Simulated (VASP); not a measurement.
Write the native input for VASP 6.6.1 that does the following.

| Item | Value |
| --- | --- |
| Task | single point |
| Functional | LDA |
| Potentials or basis | VASP PAW LDA potentials, release 64 (Mo_sv) |
| Cutoff | 500 eV |
| k mesh | 8 × 8 × 8 |
| Occupations | gaussian, width 0.1 eV |
| Spin | no spin polarisation |
| Dipole correction | no |
| Further INCAR settings | ALGO = Normal; EDIFF = 1e-06; NBANDS = 13 |

The structure of Mo lies in POSCAR:

```
Mo
1.0
   -1.5561832943      1.5561832943      1.5561832943
    1.5561832943     -1.5561832943      1.5561832943
    1.5561832943      1.5561832943     -1.5561832943
Mo
1
Direct
    0.0000000000      0.0000000000      0.0000000000
```

These files were run (other wordings do the same):

INCAR

```
ALGO     = Normal         # electronic algorithm
EDIFF    = 1E-6           # SCF threshold, eV
ENCUT    = 500            # plane-wave cutoff, eV
GGA_COMPAT= False        
ISIF     = 2              # what is computed and relaxed
ISMEAR   = 0              # smearing method
LASPH    = True           # aspherical terms in the spheres
LCHARG   = False          # write CHGCAR
LREAL    = False          # projectors in reciprocal space
LWAVE    = False          # write WAVECAR
NBANDS   = 13             # bands
NELM     = 120            # most SCF steps
PREC     = Accurate       # precision mode
SIGMA    = 0.1            # smearing width, eV
```

KPOINTS

```
k-points
0
Gamma
  8 8 8
```

Potentials or basis: VASP PAW LDA potentials, release 64 (Mo_sv).

Run with:

```sh
$ cat potpaw_LDA.64/Mo_sv/POTCAR > POTCAR
$ mpirun -np 1 vasp_std > vasp.out
```

Results of the run:

| Quantity | Value |
| --- | --- |
| Pressure | 1.3 GPa |
| Band gap on the k mesh | zero (bands 7 and 8 overlap by 5.67 eV) |

Run time: 3.8 s on 1 thread of Intel Xeon 8481C, on a shared host, peak memory 0.12 GiB.
